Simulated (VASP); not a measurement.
# LuGe3O (P4mm) in VASP: notebook, part 2 of 2

VASP 6.6.1.

**3. Single point, PBE**

This run uses another cell than the first one, of 17.87 Å³/atom.

Contents of INCAR:

```
ALGO     = Normal         # electronic algorithm
EDIFF    = 1E-7           # SCF threshold, eV
ENCUT    = 520            # plane-wave cutoff, eV
GGA      = PE             # functional
ISIF     = 2              # what is computed and relaxed
ISMEAR   = 0              # smearing method
LASPH    = True           # aspherical terms in the spheres
LCHARG   = False          # write CHGCAR
LREAL    = False          # projectors in reciprocal space
LWAVE    = False          # write WAVECAR
NBANDS   = 44             # bands
NELM     = 80             # most SCF steps
PREC     = Accurate       # precision mode
SIGMA    = 0.1            # smearing width, eV
```

Contents of KPOINTS:

```
k-points
0
Gamma
  8 8 10
```

Contents of POSCAR:

```
LuGe3O
1.0
    4.5778804548      0.0000000000      0.0000000000
    0.0000000000      4.5778804548      0.0000000000
    0.0000000000      0.0000000000      4.2634577776
Lu Ge O
1 3 1
Direct
    0.0000000000      0.0000000000      0.0251368606
    0.0000000000      0.5000000000      0.5026955924
    0.5000000000      0.0000000000      0.5026955924
    0.5000000000      0.5000000000      0.0939237597
    0.5000000000      0.5000000000      0.6481482151
```

Potentials or basis: VASP PAW PBE potentials, release 64 (Lu, Ge_d, O).

The run is started by

```bash
> cat potpaw_PBE.64/Lu/POTCAR potpaw_PBE.64/Ge_d/POTCAR potpaw_PBE.64/O/POTCAR > POTCAR
> mpirun -np 1 vasp_std > vasp.out
```

OUTCAR:

```text
EDIFF = 1E-7
   ENCUT = 520
   GGA = PE
   ISIF = 2
   ISMEAR = 0
   LASPH = True
   LREAL = False
   NELM = 80
   PREC = Accurate

 ion  position               nearest neighbor table
   1  0.000  0.000  0.025-   2 3.06   3 3.06   2 3.06   3 3.06   2 3.19   2 3.19   3 3.19   3 3.19
                             4 3.25   4 3.25   4 3.25   4 3.25
   2  0.000  0.500  0.503-   5 2.37   5 2.37   4 2.88   4 2.88   1 3.06   1 3.06   1 3.19   1 3.19

   3  0.500  0.000  0.503-   5 2.37   5 2.37   4 2.88   4 2.88   1 3.06   1 3.06   1 3.19   1 3.19

   4  0.500  0.500  0.094-   5 1.90   5 2.36   3 2.88   2 2.88   3 2.88   2 2.88   1 3.25   1 3.25
                             1 3.25   1 3.25
   5  0.500  0.500  0.648-   4 1.90   4 2.36   2 2.37   3 2.37   3 2.37   2 2.37

  LATTYP: Found a simple tetragonal cell.
 ALAT       =     4.5778804548
 C/A-ratio  =     0.9313169751

  Lattice vectors:

 A1 = (   4.5778804548,   0.0000000000,   0.0000000000)
 A2 = (   0.0000000000,   4.5778804548,   0.0000000000)
 A3 = (   0.0000000000,   0.0000000000,   4.2634577776)

[... 179 lines left out ...]
  energy without entropy =      -24.88355616  energy(sigma->0) =      -24.88989616

 E-fermi :   5.6473     XC(G=0): -11.3078

 val. band max:        5.6448719629   @ k =   0.2500   0.1250   0.2000
 cond. band min:       5.6701637458   @ k =   0.2500   0.0000   0.1000
 fundamental gap:      0.0252917829
 Fermi energy:         5.6472807876

 k-point     1 :       0.0000    0.0000    0.0000
  band No.  band energies     occupation
      1     -51.1391      2.00000
      2     -21.8126      2.00000
      3     -21.8126      2.00000
      4     -21.7455      2.00000
      5     -19.2423      2.00000
      6     -19.1080      2.00000
[... 1117 lines left out ...]
     43       9.8150      0.00000
     44      10.4508      0.00000

 [... further k-points ...]

------------------------ aborting loop because EDIFF is reached ----------------------------------------

  FORCE on cell =-STRESS in cart. coord.  units (eV):
  Direction    XX          YY          ZZ          XY          YZ          ZX
  --------------------------------------------------------------------------------------
  -------------------------------------------------------------------------------------
  Total        0.0547623      0.0547623      0.0901682      0.0000000      0.0000000      0.0000000
  in kB        0.9819771      0.9819771      1.6168630      0.0000000      0.0000000      0.0000000
  external PRESSURE =       1.1936057 kB  Pullay stress =       0.0000000 kB

 VOLUME and BASIS-vectors are now :
 -----------------------------------------------------------------------------
  energy-cutoff  :      520.00
  volume of cell :       89.35
      direct lattice vectors                 reciprocal lattice vectors
     4.577880455  0.000000000  0.000000000     0.218441702  0.000000000  0.000000000
     0.000000000  4.577880455  0.000000000     0.000000000  0.218441702  0.000000000
     0.000000000  0.000000000  4.263457778     0.000000000  0.000000000  0.234551402

 POSITION                                       TOTAL-FORCE (eV/Angst)
 -----------------------------------------------------------------------------------
      0.00000      0.00000      0.10717        -0.000000     -0.000000     -0.008502
      0.00000      2.28894      2.14322        -0.000000     -0.000000      0.003035
      2.28894      0.00000      2.14322        -0.000000     -0.000000      0.003035
      2.28894      2.28894      0.40044        -0.000000      0.000000      0.024782
      2.28894      2.28894      2.76335         0.000000      0.000000     -0.022349
 -----------------------------------------------------------------------------------
    total drift:                                0.000000      0.000000      0.003186

  FREE ENERGIE OF THE ION-ELECTRON SYSTEM (eV)
  ---------------------------------------------------
  free  energy   TOTEN  =       -24.8962361537 eV

  energy  without entropy=      -24.8835561632  energy(sigma->0) =      -24.88989616
```

It took 2.3 min on 1 thread of Intel Xeon 6975P-C (Granite Rapids), shared host; peak memory 0.43 GiB.

Results:

```yaml
Free_energy: -24.8962 eV
Pressure: 0.1 GPa
Largest_force: 0.025 eV/Å
Band_gap_on_the_k_mesh: zero (an odd number of electrons rules out a gap without spin polarisation)
```

Forces on the atoms (eV/Å):
```
Lu   0.000  0.000 -0.009
Ge   0.000  0.000  0.003
Ge   0.000  0.000  0.003
Ge   0.000  0.000  0.025
O    0.000  0.000 -0.022
```

Caveat: spin-orbit coupling is left out, which moves the levels of the heavy elements; an odd number of electrons without spin polarisation forces a metal; a magnetic or distorted state may lie lower.

The gap in the log of VASP goes by the Fermi energy; the results here count the filled bands.